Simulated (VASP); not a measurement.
# Zr3AlN4 (I4/mmm) in VASP: further runs, part 2 of 2

VASP 6.6.1. Earlier steps stand in the parts before.

## (4) Relaxation of cell and atoms, PBE

This run uses another cell than the first one, of 13.44 Å³/atom.

File INCAR:

```
PREC     = Accurate       # precision mode
ENCUT    = 600            # plane-wave cutoff, eV
EDIFF    = 1E-6           # SCF threshold, eV
ISMEAR   = 0              # smearing method
SIGMA    = 0.1            # smearing width, eV
LREAL    = False          # projectors in reciprocal space
LASPH    = True           # aspherical terms in the spheres
NELM     = 100            # most SCF steps
ALGO     = Normal         # electronic algorithm
ISIF     = 3              # what is computed and relaxed
LWAVE    = False          # write WAVECAR
LCHARG   = False          # write CHGCAR
GGA      = PE             # functional
IBRION   = 2              # ionic algorithm
NSW      = 90             # ionic steps
EDIFFG   = -0.04          # ionic threshold
```

File KPOINTS:

```
regular mesh
0
Gamma
  6 6 6
```

File POSCAR:

```
Zr3AlN4
1.0
   -2.3774107600      2.3774107600      4.7548215300
    2.3774107600     -2.3774107600      4.7548215300
    2.3774107600      2.3774107600     -4.7548215300
Zr Al N
3 1 4
Direct
    0.2500000000      0.7500000000      0.5000000000
    0.7500000000      0.2500000000      0.5000000000
    0.0000000000      0.0000000000      0.0000000000
    0.5000000000      0.5000000000      0.0000000000
    0.5000000000      0.0000000000      0.5000000000
    0.0000000000      0.5000000000      0.5000000000
    0.2500000000      0.2500000000      0.0000000000
    0.7500000000      0.7500000000      0.0000000000
```

Potentials or basis: VASP PAW PBE potentials, release 64 (Zr_sv, Al, N).

Launch:

```console
cat potpaw_PBE.64/Zr_sv/POTCAR potpaw_PBE.64/Al/POTCAR potpaw_PBE.64/N/POTCAR > POTCAR
mpirun -np 1 vasp_std > vasp.out
```

OUTCAR:

```text
PREC = Accurate
   ENCUT = 600
   EDIFF = 1E-6
   ISMEAR = 0
   LREAL = False
   LASPH = True
   NELM = 100
   ISIF = 3
   GGA = PE
   IBRION = 2
   NSW = 90
   EDIFFG = -0.04

 ion  position               nearest neighbor table
   1  0.250  0.750  0.500-   7 2.38   8 2.38   7 2.38   8 2.38   5 2.38   6 2.38   2 3.36   2 3.36
                             2 3.36   2 3.36   4 3.36   4 3.36   3 3.36   3 3.36   3 3.36   4 3.36
   2  0.750  0.250  0.500-   7 2.38   8 2.38   8 2.38   7 2.38   5 2.38   6 2.38   1 3.36   1 3.36
                             1 3.36   1 3.36   4 3.36   3 3.36   4 3.36   4 3.36   3 3.36   3 3.36
   3  0.000  0.000  0.000-   5 2.38   6 2.38   6 2.38   5 2.38   7 2.38   8 2.38   4 3.36   4 3.36
                             4 3.36   4 3.36   2 3.36   1 3.36   2 3.36   2 3.36   1 3.36   1 3.36
   4  0.500  0.500  0.000-   5 2.38   6 2.38   5 2.38   6 2.38   7 2.38   8 2.38   3 3.36   3 3.36
                             3 3.36   3 3.36   2 3.36   2 3.36   1 3.36   1 3.36   1 3.36   2 3.36
   5  0.500  0.000  0.500-   3 2.38   4 2.38   4 2.38   3 2.38   1 2.38   2 2.38
[... 1250 lines left out ...]

 number of electron      59.0000001 magnetization

------------------------ aborting loop because EDIFF is reached ----------------------------------------
[... 79 lines left out ...]
--------------------------------------- Ionic step       11  -------------------------------------------

 number of electron      59.0000001 magnetization

 Free energy of the ion-electron system (eV)
  ---------------------------------------------------
  ext. energy  EPLUGINS =         0.00000000
  ---------------------------------------------------
  free energy    TOTEN  =       -74.39276711 eV

  energy without entropy =      -74.38108232  energy(sigma->0) =      -74.38692472

 E-fermi :  11.5881     XC(G=0): -12.2982

 val. band max:       11.5691384169   @ k =  -0.3333  -0.3333   0.3333
 cond. band min:      11.5905468440   @ k =   0.1667   0.0000   0.0000
 fundamental gap:      0.0214084271
 Fermi energy:        11.5881209547

 k-point     1 :       0.0000    0.0000    0.0000
  band No.  band energies     occupation
      1     -37.8573      2.00000
      2     -37.6925      2.00000
      3     -37.6791      2.00000
      4     -16.3056      2.00000
      5     -16.1940      2.00000
      6     -16.1940      2.00000
[... 938 lines left out ...]
  FREE ENERGIE OF THE ION-ELECTRON SYSTEM (eV)
  ---------------------------------------------------
  free  energy   TOTEN  =       -74.3927671142 eV

  energy  without entropy=      -74.3810823235  energy(sigma->0) =      -74.38692472

 reached required accuracy - stopping structural energy minimisation
```

OSZICAR:

```text
N       E                     dE             d eps       ncg     rms          rms(c)
DAV:   1     0.564728314854E+03    0.56473E+03   -0.34052E+04  2100   0.185E+03
DAV:   2    -0.284748609028E+02   -0.59320E+03   -0.58216E+03  2483   0.471E+02
[... 119 lines left out ...]
DAV:   1    -0.743972223040E+02   -0.49873E-02   -0.28256E-01  2100   0.349E+00    0.448E-01
DAV:   2    -0.743940210149E+02    0.32013E-02   -0.76238E-03  2739   0.587E-01    0.215E-01
DAV:   3    -0.743927670995E+02    0.12539E-02   -0.35048E-03  2577   0.393E-01    0.810E-02
DAV:   4    -0.743927592310E+02    0.78686E-05   -0.36759E-04  2957   0.132E-01    0.424E-02
DAV:   5    -0.743927637545E+02   -0.45235E-05   -0.40103E-05  2694   0.342E-02    0.189E-02
DAV:   6    -0.743927667416E+02   -0.29871E-05   -0.15170E-05  2681   0.211E-02    0.602E-03
DAV:   7    -0.743927671142E+02   -0.37254E-06   -0.18083E-06  1557   0.954E-03
  11 F= -.74392767E+02 E0= -.74386925E+02  d E =-.531626E-03
```

Wall time 34 min (1 thread of Intel Xeon Platinum 8259CL at 2.50GHz (Skylake/Cascade Lake), shared host); peak memory 0.42 GiB.

Results:

```
Free energy                           : -74.3928 eV
Relaxed volume                        : 11.46 Å³/atom
Relaxed cell                          : a = 5.499 Å, b = 5.499 Å, c = 5.499 Å, α = 131.38°, β = 131.38°, γ = 71.22°
Space group after relaxing (to 0.1 Å) : I4/mmm (No. 139)
Energy gained by relaxing             : 221.8 meV/atom
Ionic steps                           : 11
Pressure after relaxing               : 0.1 GPa
Band gap on the k mesh                : zero (an odd number of electrons rules out a gap without spin polarisation)
```

The path:
```
step  energy change (eV)  largest force (eV/Å)  pressure (GPa)  volume (Å³)
   1              0.0000                0.8762          -23.98       107.50
   2              0.4332                2.6485           50.77        79.14
   3             -1.3289                1.8660           -0.28        92.75
   4             -1.3306                1.8911            0.69        92.36
   5             -1.5985                1.2808            1.63        91.38
   6             -1.7453                0.0590            4.87        89.93
   7             -1.7481                0.1792            4.27        90.14
   8             -1.7143                0.1833           -6.48        94.42
   9             -1.7741                0.0288           -0.27        91.80
  10             -1.7741                0.0316           -0.19        91.77
  11             -1.7746                0.0013            0.13        91.66
```

Final structure:
```yaml
crystal:
  lattice:
    - [-2.26393, 2.26393, 4.47076]
    - [2.26393, -2.26393, 4.47076]
    - [2.26393, 2.26393, -4.47076]
  atoms:
    - { symbol: Zr, position: [0.25000, 0.75000, 0.50000] }
    - { symbol: Zr, position: [0.75000, 0.25000, 0.50000] }
    - { symbol: Zr, position: [0.00000, 0.00000, 0.00000] }
    - { symbol: Al, position: [0.50000, 0.50000, 0.00000] }
    - { symbol: N, position: [0.50000, 0.00000, 0.50000] }
    - { symbol: N, position: [0.00000, 0.50000, 0.50000] }
    - { symbol: N, position: [0.27481, 0.27481, 0.00000] }
    - { symbol: N, position: [0.72519, 0.72519, 0.00000] }
```

Caveat: an odd number of electrons without spin polarisation forces a metal; a magnetic or distorted state may lie lower.

## (5) Single point, PBE

File INCAR:

```
SYSTEM = Zr3AlN4
ALGO = Normal
EDIFF = 1E-6
ENCUT = 520
GGA = PE
ISIF = 2
ISMEAR = 0
LASPH = .True.
LCHARG = .False.
LREAL = .False.
LWAVE = .False.
NBANDS = 40
NELM = 100
PREC = Accurate
SIGMA = 0.1
```

File KPOINTS:

```
k-points
0
Gamma
  12 12 12
  0 0 0
```

File POSCAR:

```
Zr3AlN4
1.0
   -2.2628503312      2.2628503312      4.4750168130
    2.2628503312     -2.2628503312      4.4750168130
    2.2628503312      2.2628503312     -4.4750168130
Zr Al N
3 1 4
Direct
    0.2500000000      0.7500000000      0.5000000000
    0.7500000000      0.2500000000      0.5000000000
    0.0000000000      0.0000000000      0.0000000000
    0.5000000000      0.5000000000      0.0000000000
    0.5000000000      0.0000000000      0.5000000000
    0.0000000000      0.5000000000      0.5000000000
    0.2740056473      0.2740056473      0.0000000000
    0.7259943527      0.7259943527      0.0000000000
```

Launch:

```console
cat potpaw_PBE.64/Zr_sv/POTCAR potpaw_PBE.64/Al/POTCAR potpaw_PBE.64/N/POTCAR > POTCAR
mpirun -np 1 vasp_std > vasp.out
```

Run time: 15 min. Hardware: 1 thread of Intel Xeon Platinum 8259CL at 2.50GHz (Skylake/Cascade Lake), shared host; peak memory 0.61 GiB.

The run converged. Its results:

```
Free energy            : -74.4013 eV
Pressure               : 0.2 GPa
Largest force          : 0.012 eV/Å
Band gap on the k mesh : zero (an odd number of electrons rules out a gap without spin polarisation)
```

Forces in eV/Å, atoms in the order of the input:
```
Zr   0.000  0.000  0.000
Zr   0.000  0.000  0.000
Zr   0.000  0.000  0.000
Al   0.000  0.000  0.000
N    0.000  0.000  0.000
N    0.000  0.000  0.000
N    0.000  0.000  0.012
N    0.000  0.000 -0.012
```

Stress tensor (GPa, compression positive):
```
0.18 0.00 0.00
0.00 0.18 0.00
0.00 0.00 0.11
```

Levels at points of the mesh, in eV from the Fermi level:
```tsv
k point	band 27	band 28	band 29	band 30	band 31	band 32
(0.00, 0.00, 0.00)	-2.42	-2.42	-2.41	-0.19	-0.19	0.90
(0.50, 0.00, 0.00)	-3.70	-3.32	-0.96	1.01	1.57	1.58
(0.50, 0.50, 0.00)	-3.88	-3.42	1.61	2.01	2.14	2.16
(0.50, 0.50, 0.50)	-2.99	-2.69	-2.33	-2.33	-2.12	-0.31
```

Caveat: an odd number of electrons without spin polarisation forces a metal; a magnetic or distorted state may lie lower.

## (6) Overview

```tsv
task	cell	k mesh	cutoff (eV)	gap on the mesh (eV)	pressure (GPa)	largest force (eV/Å)
single point	a = 5.504 Å, angles 131.4, 131.4, 71.2°, 8 atoms, atomic positions A	6 × 6 × 6	520	none	-0.2	0.01
single point	a = 5.823 Å, angles 131.8, 131.8, 70.5°, 8 atoms, atomic positions B	6 × 6 × 6	520	none	-23.9	0.88
relaxation of cell and atoms	relaxed from a = 5.823 Å, angles 131.8, 131.8, 70.5°, 8 atoms, atomic positions B	6 × 6 × 6	600	none	0.1	-
single point	a = 5.502 Å, angles 131.4, 131.4, 71.1°, 8 atoms, atomic positions C	12 × 12 × 12	520	none	0.2	0.01
```

Alike in all rows: level PBE; potentials or basis VASP PAW PBE potentials, release 64 (Zr_sv, Al, N); no spin polarisation; smearing gaussian 0.1 eV.

Caveats: an odd number of electrons without spin polarisation forces a metal; a magnetic or distorted state may lie lower; the cell stands under tension (at least some runs).

Total energies depend on the potentials used, so only differences within one code and one set of settings carry meaning.

The gap in the log of VASP goes by the Fermi energy; the results here count the filled bands.